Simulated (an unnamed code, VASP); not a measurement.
NaBeCd: VASP beside the unnamed code

```
Cd Be Na
1.0
     4.06900    0.00000    0.00000
    -2.03450    3.52386    0.00000
     0.00000    0.00000    9.15132
Cd Be Na
2 2 2
Cartesian
  0.0000 2.3492 2.2878
  2.0345 1.1746 6.8635
  0.0000 2.3492 6.8635
  2.0345 1.1746 2.2878
  0.0000 0.0000 0.0000
  0.0000 0.0000 4.5757
```

Alike in both runs: functional r2SCAN; k mesh 10 × 10 × 4; occupations fermi-dirac, width 0.0405 eV; no spin polarisation.

The unnamed code relaxed the structure, and its values are those at the end. VASP's run is a single point on that final structure, the one shown.

|  | VASP | unnamed code |
| --- | --- | --- |
| version | VASP 6.6.1 | unnamed code |
| potentials or method | VASP PAW PBE potentials, release 64 (Cd, Be, Na_pv) | PAW plane waves |
| plane-wave cutoff (eV) | 660 | 500 |
| valence electrons in the cell | 42 | 62 |

|  | VASP | unnamed code | unnamed code less VASP |
| --- | --- | --- | --- |
| pressure (GPa) | 2.2 | 2.2 | 0.00 |

VASP's potentials were made for PBE, not for r2SCAN. VASP's potentials hold 42 valence electrons a cell and the unnamed code's 62, so a difference there can come from the potentials and not from the codes. The unnamed code's warnings: stress scf threshold loose, structure snapped to symmetry.
